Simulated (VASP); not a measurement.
Set up this calculation in VASP 6.6.1, as the native input.

```yaml
Task: single point
Functional: PBE
Potentials_or_basis: VASP PAW PBE potentials, release 64 (Ga_d, N)
Cutoff: 520 eV
k_mesh: 12 × 12 × 12
Occupations: gaussian, width 0.05 eV
Spin: no spin polarisation
Dipole_correction: no
Further_INCAR_settings: ALGO = Normal; EDIFF = 1e-06; NBANDS = 16
```

The structure of GaN lies in POSCAR:

```
GaN
1.0
    1.2033761891      3.0084404726      3.0084404726
    3.0084404726      1.2033761891      3.0084404726
    3.0084404726      3.0084404726      1.2033761891
Ga N
1 1
Direct
    0.0000000000      0.0000000000      0.0000000000
    0.7500000000      0.7500000000      0.7500000000
```

This cell differs from its parent crystal: ratio of the length along [111] to the lengths across it x 2.0, volume and fractional coordinates fixed.

These files were run (other wordings do the same):

INCAR

```
SYSTEM = GaN
PREC = Accurate
ENCUT = 520
EDIFF = 1E-6
ISMEAR = 0
SIGMA = 0.05
LREAL = .False.
LASPH = .True.
NELM = 80
ALGO = Normal
ISIF = 2
LWAVE = .False.
LCHARG = .True.
GGA = PE
LELF = .True.
LVHAR = .True.
NBANDS = 16
```

KPOINTS

```
regular mesh
0
Gamma
  12 12 12
  0 0 0
```

Potentials or basis: VASP PAW PBE potentials, release 64 (Ga_d, N).

The run is started by

```bash
$ cat potpaw_PBE.64/Ga_d/POTCAR potpaw_PBE.64/N/POTCAR > POTCAR
$ mpirun -np 1 vasp_std > vasp.out
```

Results of the run:

| Item | Value |
| --- | --- |
| Pressure | 61.2 GPa |
| Largest force | 2.219 eV/Å |
| Band gap on the k mesh | zero (band 9 reaches 6.74 eV, above the bottom of band 10 at 4.92 eV) |

Caveat: forces of over 1 eV/Å act on the atoms, so gaps and moduli don't describe the material at rest.

Run time: 2.7 min on 1 thread of Intel(R) Xeon(R) Platinum 8259CL CPU @ 2.50GHz (Skylake/Cascade Lake), with other jobs on the host, peak memory 0.25 GiB.
